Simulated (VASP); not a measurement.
# MoS2 (R-3m) in VASP: notebook

The runs below take MoS2 through single point, with LDA.

Program: VASP 6.6.1. These are calculated values, not measurements. Logs are shortened: lines on timing, memory, paths and dates and some standing lists are left out, and cuts for length are marked.

### 1 The cell of the first run

The structure is trigonal, space group R-3m (No. 166). The conventional cell has a = 3.039 Å, b = 3.039 Å, c = 17.580 Å, α = 90.00°, β = 90.00°, γ = 120.00°. Mo (site symmetry -3m) has 6 S at 2.29 Å and 6 Mo at 3.04 Å within 3.1 Å. Within 3.1 Å of S (site symmetry 3m) lie 3 Mo at 2.29 Å and 6 S at 3.04 Å.

### 2 Single point, LDA

Contents of INCAR:

```
ALGO = Normal
EDIFF = 1E-6
ENCUT = 520
GGA = CA
ISIF = 2
ISMEAR = -1
LASPH = T
LCHARG = F
LREAL = F
LWAVE = F
NBANDS = 20
NELM = 80
PREC = Accurate
SIGMA = 0.1
```

Contents of KPOINTS:

```
k-points
0
Gamma
  11 11 11
```

Contents of POSCAR:

```
MoS2
1.0
    1.5193592367      0.8772026063      5.8599036103
   -1.5193592367      0.8772026063      5.8599036103
    0.0000000000     -1.7544052126      5.8599036103
Mo S
1 2
Direct
    0.0000000000      0.0000000000      0.0000000000
    0.7500000000      0.7500000000      0.7500000000
    0.2500000000      0.2500000000      0.2500000000
```

Potentials or basis: VASP PAW LDA potentials, release 64 (Mo_sv, S).

The run is started by

```sh
cat potpaw_LDA.64/Mo_sv/POTCAR potpaw_LDA.64/S/POTCAR > POTCAR
mpirun -np 1 vasp_std > vasp.out
```

OUTCAR:

```text
EDIFF = 1E-6
   ENCUT = 520
   GGA = CA
   ISIF = 2
   ISMEAR = -1
   LASPH = T
   LREAL = F
   NELM = 80
   PREC = Accurate

 ion  position               nearest neighbor table
   1  0.000  0.000  0.000-   2 2.29   2 2.29   3 2.29   3 2.29   2 2.29   3 2.29
   2  0.750  0.750  0.750-   1 2.29   1 2.29   1 2.29
   3  0.250  0.250  0.250-   1 2.29   1 2.29   1 2.29

  LATTYP: Found a trigonal (rhomboedric) cell.
 ALAT       =     6.1168952275
 COS(alpha) =     0.8766074458

  Lattice vectors:

 A1 = (   1.5193592367,   0.8772026063,   5.8599036103)
 A2 = (  -1.5193592367,   0.8772026063,   5.8599036103)
 A3 = (   0.0000000000,  -1.7544052126,   5.8599036103)

Analysis of symmetry for initial positions (statically):
=====================================================================
 Subroutine PRICEL returns:
 Original cell was already a primitive cell.

 Routine SETGRP: Setting up the symmetry group for a
 trigonal (rhombohedral) supercell.

 Subroutine GETGRP returns: Found 12 space group operations
 (whereof 12 operations were pure point group operations)
 out of a pool of 12 trial point group operations.

The static configuration has the point symmetry D_3d.

Analysis of symmetry for dynamics (positions and initial velocities):
=====================================================================
 Subroutine PRICEL returns:
 Original cell was already a primitive cell.

 Routine SETGRP: Setting up the symmetry group for a
 trigonal (rhombohedral) supercell.

 Subroutine GETGRP returns: Found 12 space group operations
 (whereof 12 operations were pure point group operations)
 out of a pool of 12 trial point group operations.

The dynamic configuration has the point symmetry D_3d.

 Subroutine INISYM returns: Found 12 space group operations
 (whereof 12 operations are pure point group operations),
 and found     1 'primitive' translations

----------------------------------------------------------------------------------------

                                     Primitive cell

  volume of cell :      46.8600

  direct lattice vectors                    reciprocal lattice vectors
     1.519359237  0.877202606  5.859903610     0.329086096  0.189997915  0.056883757
    -1.519359237  0.877202606  5.859903610    -0.329086096  0.189997915  0.056883757
     0.000000000 -1.754405213  5.859903610     0.000000000 -0.379995831  0.056883757

  length of vectors
     6.116895228  6.116895228  6.116895289     0.384229916  0.384229916  0.384229871

  position of ions in fractional coordinates (direct lattice)
     0.000000000  0.000000000  0.000000000
     0.750000000  0.750000000  0.750000000
     0.250000000  0.250000000  0.250000000

  ion indices of the primitive-cell ions
   primitive index   ion index
                 1           1
                 2           2
                 3           3

----------------------------------------------------------------------------------------

 KPOINTS: k-points

Automatic generation of k-mesh.
 Grid dimensions read from file:
 generate k-points for:   11   11   11

 Generating k-lattice:

  Cartesian coordinates                     Fractional coordinates (reciprocal lattice)
     0.029916918  0.017272538  0.005171251     0.090909091  0.000000000 -0.000000000
    -0.029916918  0.017272538  0.005171251     0.000000000  0.090909091 -0.000000000
     0.000000000 -0.034545076  0.005171251    -0.000000000 -0.000000000  0.090909091

  Length of vectors
     0.034929992  0.034929992  0.034929988

  Shift w.r.t. Gamma in fractional coordinates (k-lattice)
     0.000000000  0.000000000  0.000000000

 Subroutine IBZKPT returns following result:
 ===========================================

 Found    146 irreducible k-points:

 Following reciprocal coordinates:
            Coordinates               Weight
  0.000000  0.000000  0.000000      1.000000
  0.090909  0.000000  0.000000      6.000000
  0.181818  0.000000 -0.000000      6.000000
  0.272727 -0.000000  0.000000      6.000000
  0.363636 -0.000000 -0.000000      6.000000
  0.454545  0.000000 -0.000000      6.000000
[... 16 lines left out ...]
 -0.272727  0.181818  0.000000     12.000000
 -0.181818  0.181818  0.000000      6.000000
 [... further k-points ...]
   k-points           NKPTS =    146   k-points in BZ     NKDIM =    146   number of bands    NBANDS=     20
   number of dos      NEDOS =    301   number of ions     NIONS =      3
   total plane-waves  NPLWV = 110592
   dimension x,y,z NGX =    48 NGY =   48 NGZ =   48
   dimension x,y,z NGXF=    96 NGYF=   96 NGZF=   96
   ions per type =               1   2
   NGX,Y,Z   is equivalent  to a cutoff of  13.05, 13.05, 13.05 a.u.
   NGXF,Y,Z  is equivalent  to a cutoff of  26.09, 26.09, 26.09 a.u.
 SYSTEM =  unknown system
   PREC   = accura    normal or accurate (medium, high low for compatibility)
   ISTART =      0    job   : 0-new  1-cont  2-samecut
   ICHARG =      2    charge: 1-file 2-atom 10-const
   ISPIN  =      1    spin polarized calculation?
   LNONCOLLINEAR =      F non collinear calculations
   LSORBIT =      F    spin-orbit coupling
   LASPH  =      T    aspherical Exc in radial PAW
   ENCUT  =  520.0 eV  38.22 Ry    6.18 a.u.  11.37 11.37 11.37*2*pi/ulx,y,z
   NELM   =     80;   NELMIN=  2; NELMDL= -5     # of ELM steps
   EDIFF  = 0.1E-05   stopping-criterion for ELM
   LREAL  =      F    real-space projection
   EDIFFG = 0.1E-04   stopping-criterion for IOM
   NSW    =      0    number of steps for IOM
   IBRION =     -1    ionic relax: 0-MD 1-quasi-New 2-CG
   NFREE  =      0    steps in history (QN), initial steepest desc. (CG)
   ISIF   =      2    stress and relaxation
   ISYM   =      2    0-nonsym 1-usesym 2-fastsym
   POTIM  = 0.5000    time-step for ionic-motion
   TEBEG  =    0.0;   TEEND  =   0.0 temperature during run
   PSTRESS=    0.0 pullay stress
   NELECT =      26.0000    total number of electrons
   NUPDOWN=      -1.0000    fix difference up-down
   EMIN   =  10.00;   EMAX   =-10.00  energy-range for DOS
   EFERMI =   0.00;   METHOD = LEGACY
   ISMEAR =    -1;   SIGMA  =   0.10  broadening in eV -4-tet -1-fermi 0-gaus
   EFERMI_NEDOS =   21; number of points for ismear=-14 and -15
   IALGO  =     38    algorithm
   IMIX   =      4    mixing-type and parameters
     AMIX     =   0.40;   BMIX     =  1.00
     AMIX_MAG =   1.60;   BMIX_MAG =  1.00
  volume/ion in A,a.u.               =      15.62       105.41
  Fermi-wavevector in a.u.,A,eV,Ry     =   1.345236  2.542128 24.621929  1.809661
  Thomas-Fermi vector in A             =   2.473166
   LORBIT       =      0    0 simple, 1 ext, 2 COOP (PROOUT), +10 PAW based schemes
   GGA     = CA    functional components
   LHFCALC =     F    Hartree Fock is set to
   AEXX    =    0.0000 exact exchange contribution
   IVDW    =     0    specifies the selected vdW correction
   LEPSILON=     F    determine dielectric tensor
   LRPA    =     F    only Hartree local field effects (RPA)
 non-spin polarized calculation
  energy-cutoff  :      520.00
  volume of cell :       46.86
 maximum number of plane-waves:      1288
 NGX is ok and might be reduce to    48

 number of electron      26.0000000 magnetization

 Free energy of the ion-electron system (eV)
  ---------------------------------------------------
  ext. energy  EPLUGINS =         0.00000000
  ---------------------------------------------------
  free energy    TOTEN  =       -23.16550155 eV

  energy without entropy =      -23.13159932  energy(sigma->0) =      -23.14855043

 E-fermi :   9.4148     XC(G=0): -11.7461

 val. band max:        9.3886702317   @ k =  -0.3636   0.3636   0.0909
 cond. band min:       9.4456134564   @ k =  -0.2727   0.2727   0.0000
 fundamental gap:      0.0569432247
 Fermi energy:         9.4147945812

 k-point     1 :       0.0000    0.0000    0.0000
  band No.  band energies     occupation
      1     -51.9679      2.00000
      2     -26.4140      2.00000
      3     -26.1191      2.00000
      4     -26.1191      2.00000
      5      -6.6015      2.00000
      6      -4.4769      2.00000
[... 12 lines left out ...]
     19      17.3705      0.00000
     20      19.0233      0.00000

 k-point     2 :       0.0909    0.0000    0.0000
  band No.  band energies     occupation
      1     -51.9619      2.00000
      2     -26.4027      2.00000
      3     -26.1733      2.00000
      4     -26.1310      2.00000
      5      -6.4340      2.00000
      6      -4.4663      2.00000
[... 12 lines left out ...]
     19      17.8057      0.00000
     20      18.5675      0.00000

 k-point     3 :       0.1818    0.0000   -0.0000
  band No.  band energies     occupation
      1     -51.9458      2.00000
      2     -26.3727      2.00000
      3     -26.3161      2.00000
      4     -26.1629      2.00000
      5      -5.9648      2.00000
      6      -4.4287      2.00000
[... 12 lines left out ...]
     19      18.1361      0.00000
     20      18.8896      0.00000

 k-point     4 :       0.2727   -0.0000    0.0000
  band No.  band energies     occupation
      1     -51.9246      2.00000
      2     -26.5003      2.00000
      3     -26.3317      2.00000
      4     -26.2043      2.00000
      5      -5.3202      2.00000
      6      -4.3168      2.00000
[... 12 lines left out ...]
     19      17.7962      0.00000
     20      18.9565      0.00000

 k-point     5 :       0.3636   -0.0000   -0.0000
  band No.  band energies     occupation
      1     -51.9050      2.00000
      2     -26.6644      2.00000
      3     -26.2945      2.00000
      4     -26.2420      2.00000
      5      -4.8544      2.00000
      6      -3.9195      2.00000
[... 12 lines left out ...]
     19      17.2173      0.00000
     20      17.8868      0.00000
[... 353 lines left out ...]
      6      -3.4895      2.00000
[... 12 lines left out ...]
     19      17.6809      0.00000
     20      18.3264      0.00000

 k-point    22 :      -0.3636    0.1818    0.0000
  band No.  band energies     occupation
      1     -51.8880      2.00000
      2     -26.7001      2.00000
      3     -26.3854      2.00000
      4     -26.2625      2.00000
      5      -4.3567      2.00000
      6      -3.5406      2.00000
[... 12 lines left out ...]
     19      17.4948      0.00000
     20      18.7398      0.00000

 k-point    23 :      -0.2727    0.1818    0.0000
  band No.  band energies     occupation
      1     -51.8979      2.00000
      2     -26.6439      2.00000
      3     -26.3416      2.00000
      4     -26.2802      2.00000
      5      -4.4145      2.00000
      6      -4.0562      2.00000
[... 12 lines left out ...]
     19      17.4947      0.00000
     20      18.4222      0.00000

 k-point    24 :      -0.1818    0.1818    0.0000
  band No.  band energies     occupation
      1     -51.9143      2.00000
      2     -26.5437      2.00000
      3     -26.3145      2.00000
      4     -26.2676      2.00000
      5      -4.9164      2.00000
      6      -4.3210      2.00000
[... 12 lines left out ...]
     19      18.0786      0.00000
     20      18.1877      0.00000

 [... further k-points ...]

------------------------ aborting loop because EDIFF is reached ----------------------------------------

  FORCE on cell =-STRESS in cart. coord.  units (eV):
  Direction    XX          YY          ZZ          XY          YZ          ZX
  --------------------------------------------------------------------------------------
  -------------------------------------------------------------------------------------
  Total        6.7806344      6.7806366      9.2725608      0.0000000     -0.0000000      0.0000000
  in kB      231.8348961    231.8349712    317.0356961      0.0000000     -0.0000000      0.0000000
  external PRESSURE =     260.2351878 kB  Pullay stress =       0.0000000 kB

 VOLUME and BASIS-vectors are now :
 -----------------------------------------------------------------------------
  energy-cutoff  :      520.00
  volume of cell :       46.86
      direct lattice vectors                 reciprocal lattice vectors
     1.519359237  0.877202606  5.859903610     0.329086096  0.189997915  0.056883757
    -1.519359237  0.877202606  5.859903610    -0.329086096  0.189997915  0.056883757
     0.000000000 -1.754405213  5.859903610     0.000000000 -0.379995831  0.056883757

 POSITION                                       TOTAL-FORCE (eV/Angst)
 -----------------------------------------------------------------------------------
      0.00000      0.00000      0.00000         0.000000      0.000000      0.000000
      0.00000      0.00000     13.18478         0.000000     -0.000000      3.303298
      0.00000      0.00000      4.39493         0.000000      0.000000     -3.303298
 -----------------------------------------------------------------------------------
    total drift:                               -0.000000      0.000000      0.000000

  FREE ENERGIE OF THE ION-ELECTRON SYSTEM (eV)
  ---------------------------------------------------
  free  energy   TOTEN  =       -23.1655015529 eV

  energy  without entropy=      -23.1315993155  energy(sigma->0) =      -23.14855043
```

It took 6.2 min on 1 thread of AMD EPYC 7R43 (Zen 3), shared host; peak memory 0.3 GiB.

What came out:

```yaml
Free_energy: -23.1655 eV
Pressure: 26.0 GPa
Largest_force: 3.303 eV/Å
Band_gap_on_the_k_mesh: zero (bands 13 and 14 overlap by 0.46 eV)
```

Forces on the atoms (eV/Å):
```
Mo   0.000  0.000  0.000
S    0.000  0.000  3.303
S    0.000  0.000 -3.303
```

Stress tensor (GPa, compression positive):
```
23.18  0.00  0.00
 0.00 23.18  0.00
 0.00  0.00 31.70
```

Levels at points of the mesh, in eV from the Fermi level:
```csv
k point,band 9,band 10,band 11,band 12,band 13,band 14,band 15,band 16,band 17,band 18
"(0.00, 0.00, 0.00)",-4.83,-1.87,-1.64,-1.31,-1.31,-0.09,-0.09,3.99,3.99,6.15
```

Caveat: the stress differs along the axes, from 23 to 32 GPa; forces of over 1 eV/Å act on the atoms, so gaps and moduli don't describe the material at rest.

### 3 Single point, LDA

This run uses another cell than the first one, of 16.33 Å³/atom.

Contents of INCAR:

```
PREC     = Accurate       # precision mode
ENCUT    = 520            # plane-wave cutoff, eV
EDIFF    = 1E-6           # SCF threshold, eV
ISMEAR   = -1             # smearing method
SIGMA    = 0.1            # smearing width, eV
LREAL    = F              # projectors in reciprocal space
LASPH    = T              # aspherical terms in the spheres
NELM     = 60             # most SCF steps
ALGO     = Normal         # electronic algorithm
ISIF     = 2              # what is computed and relaxed
LWAVE    = F              # write WAVECAR
LCHARG   = F              # write CHGCAR
NBANDS   = 20             # bands
```

Contents of KPOINTS:

```
Automatic mesh
0
Gamma
  11 11 11
```

Contents of POSCAR:

```
MoS2
1.0
    1.5420395840      0.8902971130      5.9473777546
   -1.5420395840      0.8902971130      5.9473777546
    0.0000000000     -1.7805942261      5.9473777546
Mo S
1 2
Direct
    0.0000000000      0.0000000000      0.0000000000
    0.7500000000      0.7500000000      0.7500000000
    0.2500000000      0.2500000000      0.2500000000
```

Potentials or basis: VASP PAW LDA potentials, release 64 (Mo_sv, S).

The run is started by

```sh
cat potpaw_LDA.64/Mo_sv/POTCAR potpaw_LDA.64/S/POTCAR > POTCAR
mpirun -np 1 vasp_std > vasp.out
```

OUTCAR:

```text
PREC = Accurate
   ENCUT = 520
   EDIFF = 1E-6
   ISMEAR = -1
   LREAL = F
   LASPH = T
   NELM = 60
   ISIF = 2

 ion  position               nearest neighbor table
   1  0.000  0.000  0.000-   2 2.32   2 2.32   3 2.32   3 2.32   2 2.32   3 2.32
   2  0.750  0.750  0.750-   1 2.32   1 2.32   1 2.32
   3  0.250  0.250  0.250-   1 2.32   1 2.32   1 2.32

  LATTYP: Found a trigonal (rhomboedric) cell.
 ALAT       =     6.2082056332
 COS(alpha) =     0.8766074458
[... 745 lines left out ...]

  FORCE on cell =-STRESS in cart. coord.  units (eV):
  Direction    XX          YY          ZZ          XY          YZ          ZX
  --------------------------------------------------------------------------------------
  -------------------------------------------------------------------------------------
  Total        4.0532764      4.0532777      6.1809866      0.0000000     -0.0000000      0.0000000
  in kB      132.5590993    132.5591422    202.1441234      0.0000000     -0.0000000      0.0000000
  external PRESSURE =     155.7541216 kB  Pullay stress =       0.0000000 kB

 VOLUME and BASIS-vectors are now :
 -----------------------------------------------------------------------------
  energy-cutoff  :      520.00
  volume of cell :       48.99
      direct lattice vectors                 reciprocal lattice vectors
     1.542039584  0.890297113  5.947377755     0.324245892  0.187203423  0.056047110
    -1.542039584  0.890297113  5.947377755    -0.324245892  0.187203423  0.056047110
     0.000000000 -1.780594226  5.947377755     0.000000000 -0.374406845  0.056047110

 POSITION                                       TOTAL-FORCE (eV/Angst)
 -----------------------------------------------------------------------------------
      0.00000      0.00000      0.00000         0.000000      0.000000      0.000000
      0.00000     -0.00000     13.38160         0.000000     -0.000000      2.259517
      0.00000     -0.00000      4.46053         0.000000      0.000000     -2.259517
 -----------------------------------------------------------------------------------
    total drift:                               -0.000000     -0.000000      0.000000

  FREE ENERGIE OF THE ION-ELECTRON SYSTEM (eV)
  ---------------------------------------------------
  free  energy   TOTEN  =       -23.4404589517 eV

  energy  without entropy=      -23.4038328206  energy(sigma->0) =      -23.42214589
```

It took 6.7 min on 1 thread of AMD EPYC 7R43 (Zen 3), shared host; peak memory 0.3 GiB.

What came out:

- Free energy: -23.4405 eV
- Pressure: 15.6 GPa
- Largest force: 2.260 eV/Å
- Band gap on the k mesh: zero (bands 13 and 14 overlap by 0.46 eV)

Forces in eV/Å, atoms in the order of the input:
```
Mo   0.000  0.000  0.000
S    0.000  0.000  2.260
S    0.000  0.000 -2.260
```

Levels at points of the mesh, in eV from the Fermi level:
```
           k point  band 10  band 11  band 12  band 13  band 14  band 15  band 16  band 17
(0.00, 0.00, 0.00)    -1.82    -1.50    -1.21    -1.21    -0.14    -0.14     3.78     3.78
```

Caveat: the stress differs along the axes, from 13 to 20 GPa; forces of over 1 eV/Å act on the atoms, so gaps and moduli don't describe the material at rest.

The gap in the log of VASP goes by the Fermi energy; the results here count the filled bands.